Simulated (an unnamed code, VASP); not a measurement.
**TaN in VASP and in the unnamed code**

File INCAR:

```
SYSTEM = TaN
PREC = Accurate
ENCUT = 520
EDIFF = 1E-7
ISMEAR = -1
SIGMA = 0.03
LREAL = .FALSE.
LASPH = .TRUE.
NELM = 80
ALGO = Normal
ISIF = 2
LWAVE = .FALSE.
LCHARG = .FALSE.
GGA = PE
NBANDS = 33
```

Contents of KPOINTS:

```
regular mesh
0
G
  5 5 8
  0 0 0
```

File POSCAR:

```
TaN
1.0
    5.1149231080      0.0000000000      0.0000000000
   -2.5574615540      4.4296533499      0.0000000000
    0.0000000000      0.0000000000      2.8686978849
Ta N
3 3
Direct
    0.0000000000      0.0000000000      0.0000000000
    0.3333333333      0.6666666667      0.5000000000
    0.6666666667      0.3333333333      0.5000000000
    0.5000000000      0.0000000000      0.0000000000
    0.5000000000      0.5000000000      0.0000000000
    0.0000000000      0.5000000000      0.0000000000
```

Input for the unnamed code:

```yaml
crystal:
  lattice:
    - [5.114923108, 0.0, 0.0]
    - [-2.557461554, 4.4296533499, 0.0]
    - [0.0, 0.0, 2.8686978849]
  atoms:
    - { symbol: Ta, position: [0.0, 0.0, 0.0] }
    - { symbol: Ta, position: [0.3333333333, 0.6666666667, 0.5] }
    - { symbol: Ta, position: [0.6666666667, 0.3333333333, 0.5] }
    - { symbol: "N", position: [0.5, 0.0, 0.0] }
    - { symbol: "N", position: [0.5, 0.5, 0.0] }
    - { symbol: "N", position: [0.0, 0.5, 0.0] }
kpoints:
  mp_grid: { grid: [5, 5, 8] }
  band_path:
    path:
      - [0.0, 0.0, 0.0]
      - [0.5, 0.0, 0.0]
      - [0.3333333333, 0.3333333333, 0.0]
      - [0.0, 0.0, 0.0]
      - [0.0, 0.0, 0.5]
      - [0.5, 0.0, 0.5]
      - [0.3333333333, 0.3333333333, 0.5]
      - [0.0, 0.0, 0.5]
      - [0.5, 0.0, 0.5]
    npoints: 5
scf:
  occupations: { method: fermi_dirac, width: 0.03 }
hamiltonian:
  xc: pbe
  pseudopotentials: { kind: all_electron, lapw: { basis_error: 0.0005 } }
output:
  forces: true
  stress: true
  eigenvalues: true
```

Change from the starting cell: volume scaled by 0.96.

Alike in both runs: task single point; functional PBE; k mesh 5 × 5 × 8; occupations fermi-dirac, width 0.03 eV; no spin polarisation.

|  | VASP | unnamed code |
| --- | --- | --- |
| version | VASP 6.6.1 | unnamed code |
| potentials or method | VASP PAW PBE potentials, release 64 (Ta_pv, N), cutoff 520 eV | all-electron LAPW, scalar-relativistic |

|  | VASP | unnamed code | unnamed code less VASP |
| --- | --- | --- | --- |
| pressure (GPa) | 26.7 | 25.5 | -1.17 |
| traceless stress, the component that is largest in VASP (GPa) | 4.52 | 4.18 | -0.337 |

The unnamed code ran all-electron here, and VASP with PAW potentials.

Neither program's run includes spin-orbit coupling.

Run times:

- unnamed code: 92 s of wall time on 2 threads of an Arm Neoverse V2, started by `dft run input.yaml --threads 2 --pin off --max-ram 6144MiB --backend cpu --events-out ev --progress --plain --runs-dir out`.

Each run was timed once on a shared host, so it is rough. A time includes anything else that the run computed. The unnamed code was a development build.
